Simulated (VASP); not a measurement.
# As (Im-3m) in VASP: a series of runs, part 2 of 2

VASP 6.6.1. Earlier steps stand in the parts before.

### 3 Relaxation of cell and atoms, LDA, target pressure 31 GPa, at which the enthalpy is minimised

This run uses another cell than the first one, of 14.66 Å³/atom.

Contents of INCAR:

```
SYSTEM = As
ALGO = Normal ; EDIFF = 1E-7
EDIFFG = -0.005 ; ENCUT = 500
GGA_COMPAT = .FALSE. ; IBRION = 2
ISIF = 3 ; ISMEAR = -1
LASPH = .TRUE. ; LCHARG = .FALSE.
LREAL = .FALSE. ; LWAVE = .FALSE.
NELM = 120 ; NELMIN = 4
NSW = 60 ; PREC = Accurate
PSTRESS = 310.0 ; SIGMA = 0.1
```

Contents of KPOINTS:

```
k-points
0
G
  17 17 17
  0 0 0
```

Contents of POSCAR:

```
As
1.0
   -1.5416486574      1.5416486574      1.5416486574
    1.5416486574     -1.5416486574      1.5416486574
    1.5416486574      1.5416486574     -1.5416486574
As
1
Direct
    0.0000000000      0.0000000000      0.0000000000
```

Potentials or basis: VASP PAW LDA potentials, release 64 (As).

Run with:

```sh
cat potpaw_LDA.64/As/POTCAR > POTCAR
mpirun -np 1 vasp_std > vasp.out
```

OUTCAR:

```text
SYSTEM = As
   EDIFF = 1E-7
   EDIFFG = -0.005
   ENCUT = 500
   IBRION = 2
   ISIF = 3
   ISMEAR = -1
   LASPH = .TRUE.
   LREAL = .FALSE.
   NELM = 120
   NELMIN = 4
   NSW = 60
   PREC = Accurate
   PSTRESS = 310.0

 ion  position               nearest neighbor table
   1  0.000  0.000  0.000-

  LATTYP: Found a body centered cubic cell.
 ALAT       =     3.0832973148

  Lattice vectors:

 A1 = (  -1.5416486574,   1.5416486574,   1.5416486574)
 A2 = (   1.5416486574,  -1.5416486574,   1.5416486574)
 A3 = (   1.5416486574,   1.5416486574,  -1.5416486574)

Analysis of symmetry for initial positions (statically):
=====================================================================
 Subroutine PRICEL returns:
 Original cell was already a primitive cell.

 Routine SETGRP: Setting up the symmetry group for a
 body centered cubic supercell.

 Subroutine GETGRP returns: Found 48 space group operations
 (whereof 48 operations were pure point group operations)
 out of a pool of 48 trial point group operations.

The static configuration has the point symmetry O_h .

Analysis of symmetry for dynamics (positions and initial velocities):
=====================================================================
 Subroutine PRICEL returns:
 Original cell was already a primitive cell.

 Routine SETGRP: Setting up the symmetry group for a
 body centered cubic supercell.

 Subroutine GETGRP returns: Found 48 space group operations
 (whereof 48 operations were pure point group operations)
 out of a pool of 48 trial point group operations.

The dynamic configuration has the point symmetry O_h .

 Subroutine INISYM returns: Found 48 space group operations
 (whereof 48 operations are pure point group operations),
 and found     1 'primitive' translations

----------------------------------------------------------------------------------------

[... 109 lines left out ...]
     AMIX     =   0.40;   BMIX     =  1.00
     AMIX_MAG =   1.60;   BMIX_MAG =  1.00
  volume/ion in A,a.u.               =      14.66        98.90
  Fermi-wavevector in a.u.,A,eV,Ry     =   1.143912  2.161681 17.803707  1.308536
  Thomas-Fermi vector in A             =   2.280606
   LORBIT       =      0    0 simple, 1 ext, 2 COOP (PROOUT), +10 PAW based schemes
   GGA     = CA    functional components
   LHFCALC =     F    Hartree Fock is set to
   AEXX    =    0.0000 exact exchange contribution
   IVDW    =     0    specifies the selected vdW correction
   LEPSILON=     F    determine dielectric tensor
   LRPA    =     F    only Hartree local field effects (RPA)
 conjugate gradient relaxation of ions
 non-spin polarized calculation
  energy-cutoff  :      500.00
  volume of cell :       14.66
 maximum number of plane-waves:       381
   NGX =  9   NGY =  9   NGZ =  9

--------------------------------------- Ionic step        1  -------------------------------------------

 number of electron       5.0000000 magnetization

 Free energy of the ion-electron system (eV)
  ---------------------------------------------------
  ext. energy  EPLUGINS =         0.00000000
  ---------------------------------------------------
  free energy    TOTEN  =        -4.75524335 eV

  energy without entropy =       -4.74068200  energy(sigma->0) =       -4.74796268

------------------------ aborting loop because EDIFF is reached ----------------------------------------

  FORCE on cell =-STRESS in cart. coord.  units (eV):
  Direction    XX          YY          ZZ          XY          YZ          ZX
  --------------------------------------------------------------------------------------
  -------------------------------------------------------------------------------------
  Total        2.7422004      2.7422004      2.7422004     -0.0000000      0.0000000     -0.0000000
  in kB      299.7737219    299.7737219    299.7737219     -0.0000000      0.0000000     -0.0000000
  external PRESSURE =     -10.2262781 kB  Pullay stress =     310.0000000 kB
[... 24 lines left out ...]
--------------------------------------- Ionic step        2  -------------------------------------------

 number of electron       5.0000001 magnetization

 E-fermi :  10.0989     XC(G=0): -12.1076

 val. band max:       10.0918122977   @ k =  -0.4706  -0.4706   0.1176
 cond. band min:      10.1035277757   @ k =  -0.2353   0.3529   0.1176
 fundamental gap:      0.0117154780
 Fermi energy:        10.0988753903

 k-point     1 :       0.0000    0.0000    0.0000
  band No.  band energies     occupation
      1      -7.8047      2.00000
      2      18.5152      0.00000
      3      18.5152      0.00000
      4      18.5152      0.00000
      5      24.6141      0.00000
      6      24.6141      0.00000
[... 243 lines left out ...]
--------------------------------------- Ionic step        3  -------------------------------------------

 number of electron       5.0000000 magnetization

 Free energy of the ion-electron system (eV)
  ---------------------------------------------------
  ext. energy  EPLUGINS =         0.00000000
  ---------------------------------------------------
  free energy    TOTEN  =        -4.74231764 eV

  energy without entropy =       -4.72789523  energy(sigma->0) =       -4.73510643

 E-fermi :   9.9700     XC(G=0): -12.0669

 val. band max:        9.9616198157   @ k =  -0.4706  -0.4706   0.1176
 cond. band min:       9.9821738301   @ k =  -0.2353   0.3529   0.1176
 fundamental gap:      0.0205540144
 Fermi energy:         9.9700171812

 k-point     1 :       0.0000    0.0000    0.0000
  band No.  band energies     occupation
      1      -7.8308      2.00000
      2      18.2860      0.00000
      3      18.2860      0.00000
      4      18.2860      0.00000
      5      24.4328      0.00000
      6      24.4328      0.00000
[... 239 lines left out ...]
  energy  without entropy=       -4.7278952267  energy(sigma->0) =       -4.73510643

  enthalpy is  TOTEN    =        -1.9197155170 eV   P V=        2.8226021217

 reached required accuracy - stopping structural energy minimisation
```

OSZICAR:

```text
N       E                     dE             d eps       ncg     rms          rms(c)
DAV:   1     0.410014957810E+01    0.41001E+01   -0.22654E+03  1998   0.633E+02
DAV:   2    -0.467110872965E+01   -0.87713E+01   -0.82536E+01  2874   0.721E+01
DAV:   3    -0.476841787776E+01   -0.97309E-01   -0.94971E-01  2244   0.818E+00
[... 18 lines left out ...]
DAV:   2    -0.474246613175E+01    0.31754E-03   -0.19732E-04  2112   0.129E-01    0.677E-02
DAV:   3    -0.474231801770E+01    0.14811E-03   -0.27703E-04  2064   0.109E-01    0.134E-02
DAV:   4    -0.474231786721E+01    0.15049E-06   -0.40318E-07  2406   0.885E-03    0.997E-03
DAV:   5    -0.474231763911E+01    0.22810E-06   -0.15142E-07  2040   0.386E-03    0.328E-04
DAV:   6    -0.474231763868E+01    0.43295E-09   -0.49324E-10  1008   0.258E-04
   3 F= -.19197155E+01 E0= -.19125043E+01  d E =-.218173E-03
```

CONTCAR:

```text
As
   1.00000000000000
    -1.5392630831821714    1.5392630831821714    1.5392630831821714
     1.5392630831821714   -1.5392630831821714    1.5392630831821714
     1.5392630831821714    1.5392630831821714   -1.5392630831821714
  As
     1
Direct
     0.0000000000000000    0.0000000000000000    0.0000000000000000

  0.00000000E+00  0.00000000E+00  0.00000000E+00
```

Wall time 27 s (1 thread of Intel Xeon 8481C, shared host); peak memory 0.13 GiB.

What came out:

* Free energy: -4.7423 eV
* Relaxed volume: 14.59 Å³/atom
* Relaxed cell: a = 2.666 Å, b = 2.666 Å, c = 2.666 Å, α = 109.47°, β = 109.47°, γ = 109.47°
* Space group after relaxing (to 0.1 Å): Im-3m (No. 229)
* Energy change on relaxing (the run minimises the enthalpy): +12.9 meV/atom
* Ionic steps: 3
* Pressure after relaxing: 31.0 GPa
* Band gap on the k mesh: zero (an odd number of electrons rules out a gap without spin polarisation)

Step by step:
| step | energy change (eV) | largest force (eV/Å) | pressure (GPa) | volume (Å³) |
| --- | --- | --- | --- | --- |
| 1 | 0.0000 | 0.0000 | 29.98 | 14.66 |
| 2 | 0.0388 | 0.0000 | 33.01 | 14.46 |
| 3 | 0.0129 | 0.0000 | 31.00 | 14.59 |

Final structure:
```cif
data_structure
_symmetry_space_group_name_H-M 'P 1'
_symmetry_Int_Tables_number 1
_cell_length_a 2.6661
_cell_length_b 2.6661
_cell_length_c 2.6661
_cell_angle_alpha 109.471
_cell_angle_beta 109.471
_cell_angle_gamma 109.471
_cell_volume 14.59
loop_
_atom_site_label
_atom_site_type_symbol
_atom_site_fract_x
_atom_site_fract_y
_atom_site_fract_z
_atom_site_occupancy
As1 As 0.00000 0.00000 0.00000 1
```

Caveat: the cell is relaxed towards a set pressure, so the run minimises the enthalpy, not the energy; an odd number of electrons without spin polarisation forces a metal; a magnetic or distorted state may lie lower.

The gap in the log of VASP goes by the Fermi energy; the results here count the filled bands.